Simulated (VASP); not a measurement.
# SrAsO3 (P1) in VASP: further runs, part 2 of 2

VASP 6.6.1. Earlier steps stand in the parts before.

**4. Single point, LDA**

INCAR reads:

```
PREC     = Accurate       # precision mode
ENCUT    = 600            # plane-wave cutoff, eV
EDIFF    = 1E-6           # SCF threshold, eV
ISMEAR   = -1             # smearing method
SIGMA    = 0.2            # smearing width, eV
LREAL    = False          # projectors in reciprocal space
LASPH    = True           # aspherical terms in the spheres
NELM     = 120            # most SCF steps
ALGO     = Normal         # electronic algorithm
ISIF     = 2              # what is computed and relaxed
LWAVE    = False          # write WAVECAR
LCHARG   = False          # write CHGCAR
GGA      = CA             # functional
NBANDS   = 24             # bands
GGA_COMPAT= False
```

KPOINTS reads:

```
Automatic mesh
0
Gamma
  4 4 4
```

POSCAR reads:

```
SrAsO3
1.0
    3.9274700000      0.0268900000      0.1193300000
    0.0268900000      4.0944500000      0.0875600000
    0.1193300000      0.0875600000      3.9762500000
Sr As O
1 1 3
Direct
    0.0175100000      0.0176800000      0.9953700000
    0.4745800000      0.4837400000      0.5011700000
    0.4924300000      0.5025700000      0.9945300000
    0.4926000000      0.0174500000      0.4841400000
    0.0225022630      0.4756841746      0.4918218434
```

Started as:

```sh
> cat potpaw_LDA.64/Sr_sv/POTCAR potpaw_LDA.64/As/POTCAR potpaw_LDA.64/O/POTCAR > POTCAR
> mpirun -np 1 vasp_std > vasp.out
```

Wall time 50 s (1 thread of Intel Xeon 8481C, shared host); peak memory 0.2 GiB.

It converged, with:

| Item | Value |
| --- | --- |
| Free energy | -34.2557 eV |
| Pressure | -7.5 GPa |
| Largest force | 0.958 eV/Å |
| Band gap on the k mesh | zero (an odd number of electrons rules out a gap without spin polarisation) |

Forces on the atoms (eV/Å):
```
Sr  -0.328 -0.244  0.292
As   0.629 -0.331 -0.305
O    0.233  0.109 -0.447
O    0.287  0.030  0.225
O   -0.821  0.435  0.234
```

Stress tensor (GPa, compression positive):
```
 -1.63  -1.31  -5.35
 -1.31 -11.28  -4.25
 -5.35  -4.25  -9.63
```

Levels at points of the mesh, in eV from the Fermi level:
| k point | band 12 | band 13 | band 14 | band 15 | band 16 | band 17 | band 18 | band 19 | band 20 | band 21 |
| --- | --- | --- | --- | --- | --- | --- | --- | --- | --- | --- |
| (0.00, 0.00, 0.00) | -2.92 | -2.85 | -2.56 | -2.47 | -2.23 | -2.12 | 3.59 | 3.88 | 4.22 | 5.30 |
| (0.50, 0.00, 0.00) | -3.76 | -3.33 | -3.05 | -2.98 | -2.50 | -0.35 | 5.41 | 5.58 | 5.77 | 6.23 |
| (0.00, 0.50, 0.00) | -3.53 | -3.17 | -2.98 | -2.80 | -2.41 | -0.36 | 4.74 | 5.16 | 5.32 | 6.46 |
| (0.50, 0.50, 0.00) | -3.70 | -3.52 | -3.44 | -3.30 | -1.70 | 1.28 | 3.81 | 4.91 | 5.91 | 6.31 |
| (0.00, 0.00, 0.50) | -3.61 | -3.12 | -2.99 | -2.90 | -2.66 | -0.01 | 4.87 | 5.35 | 5.44 | 6.27 |
| (0.50, 0.00, 0.50) | -3.81 | -3.68 | -3.17 | -3.07 | -1.60 | 1.71 | 3.72 | 4.80 | 6.06 | 6.44 |
| (0.00, 0.50, 0.50) | -3.85 | -3.51 | -3.29 | -3.18 | -1.68 | 1.74 | 3.60 | 4.07 | 5.92 | 6.07 |
| (0.50, 0.50, 0.50) | -3.82 | -3.57 | -1.69 | -1.59 | -1.55 | 1.70 | 2.34 | 2.68 | 4.53 | 6.40 |

Caveat: the k points lie up to 0.40 Å⁻¹ apart, too coarse for converged energies and pressures of a metal; an odd number of electrons without spin polarisation forces a metal; a magnetic or distorted state may lie lower.

**5. Single point, LDA**

This run uses another cell than the first one, of 12.71 Å³/atom.

INCAR reads:

```
SYSTEM = SrAsO3
PREC = Accurate ; ENCUT = 600
EDIFF = 1E-6 ; ISMEAR = -1
SIGMA = 0.2 ; LREAL = .FALSE.
LASPH = .TRUE. ; NELM = 120
ALGO = Normal ; ISIF = 2
LWAVE = .FALSE. ; LCHARG = .FALSE.
GGA = CA ; NBANDS = 24
GGA_COMPAT = .FALSE.
```

KPOINTS reads:

```
regular mesh
0
G
  4 4 4
  0 0 0
```

POSCAR reads:

```
SrAsO3
1.0
    3.9209132766      0.0268451084      0.1191307843
    0.0268451084      4.0876145115      0.0874138228
    0.1191307843      0.0874138228      3.9696118407
Sr As O
1 1 3
Direct
    0.0175100000      0.0176800000      0.9953700000
    0.4745800000      0.4837400000      0.5011700000
    0.4924300000      0.5025700000      0.9945300000
    0.4926000000      0.0174500000      0.4841400000
    0.0265800000      0.4756600000      0.4917000000
```

Started as:

```sh
> cat potpaw_LDA.64/Sr_sv/POTCAR potpaw_LDA.64/As/POTCAR potpaw_LDA.64/O/POTCAR > POTCAR
> mpirun -np 1 vasp_std > vasp.out
```

It took 76 s on 1 thread of Intel Xeon 8481C, shared host; peak memory 0.2 GiB.

Results (log left out):

```yaml
Free_energy: -34.2534 eV
Pressure: -6.4 GPa
Largest_force: 1.235 eV/Å
Band_gap_on_the_k_mesh: zero (an odd number of electrons rules out a gap without spin polarisation)
```

Forces in eV/Å, atoms in the order of the input:
```
Sr  -0.332 -0.254  0.294
As   0.820 -0.287 -0.300
O    0.293  0.115 -0.467
O    0.344 -0.020  0.226
O   -1.125  0.447  0.246
```

Stress tensor (GPa, compression positive):
```
  0.39  -1.41  -5.35
 -1.41 -10.61  -4.28
 -5.35  -4.28  -8.89
```

Levels at points of the mesh, in eV from the Fermi level:
| k point | band 12 | band 13 | band 14 | band 15 | band 16 | band 17 | band 18 | band 19 | band 20 | band 21 |
| --- | --- | --- | --- | --- | --- | --- | --- | --- | --- | --- |
| (0.00, 0.00, 0.00) | -2.98 | -2.89 | -2.60 | -2.51 | -2.26 | -2.15 | 3.56 | 3.84 | 4.22 | 5.28 |
| (0.50, 0.00, 0.00) | -3.82 | -3.39 | -3.09 | -3.03 | -2.54 | -0.38 | 5.42 | 5.59 | 5.85 | 6.22 |
| (0.00, 0.50, 0.00) | -3.59 | -3.22 | -3.02 | -2.82 | -2.45 | -0.35 | 4.77 | 5.15 | 5.29 | 6.44 |
| (0.50, 0.50, 0.00) | -3.75 | -3.57 | -3.48 | -3.33 | -1.74 | 1.26 | 3.83 | 5.04 | 5.90 | 6.30 |
| (0.00, 0.00, 0.50) | -3.67 | -3.16 | -3.05 | -2.92 | -2.69 | 0.00 | 4.91 | 5.33 | 5.41 | 6.25 |
| (0.50, 0.00, 0.50) | -3.86 | -3.73 | -3.21 | -3.10 | -1.64 | 1.68 | 3.75 | 4.92 | 6.06 | 6.42 |
| (0.00, 0.50, 0.50) | -3.94 | -3.55 | -3.31 | -3.20 | -1.71 | 1.75 | 3.62 | 4.10 | 5.91 | 6.06 |
| (0.50, 0.50, 0.50) | -3.88 | -3.61 | -1.73 | -1.63 | -1.59 | 1.71 | 2.37 | 2.67 | 4.61 | 6.41 |

Caveat: the k points lie up to 0.40 Å⁻¹ apart, too coarse for converged energies and pressures of a metal; an odd number of electrons without spin polarisation forces a metal; a magnetic or distorted state may lie lower.

**6. Summary**

| cell | gap on the mesh (eV) | pressure (GPa) | largest force (eV/Å) |
| --- | --- | --- | --- |
| a = 3.929, b = 4.095, c = 3.979 Å, angles 87.5, 86.5, 89.2°, 5 atoms, atomic positions A | none | -7.2 | 1.12 |
| a = 3.929, b = 4.095, c = 3.979 Å, angles 87.5, 86.5, 89.2°, 5 atoms, atomic positions B | none | -7.0 | 1.17 |
| a = 3.929, b = 4.095, c = 3.979 Å, angles 87.5, 86.5, 89.2°, 5 atoms, atomic positions C | none | -7.5 | 0.96 |
| a = 3.923, b = 4.089, c = 3.972 Å, angles 87.5, 86.5, 89.2°, 5 atoms, atomic positions B | none | -6.4 | 1.24 |

Alike in all rows: task single point; level LDA; potentials or basis VASP PAW LDA potentials, release 64 (Sr_sv, As, O); no spin polarisation; k mesh 4 × 4 × 4; cutoff (eV) 600; smearing fermi-dirac 0.2 eV.

Caveats: all runs use coarse meshes; an odd number of electrons without spin polarisation forces a metal; a magnetic or distorted state may lie lower.

Total energies depend on the potentials used, so only differences within one code and one set of settings carry meaning.
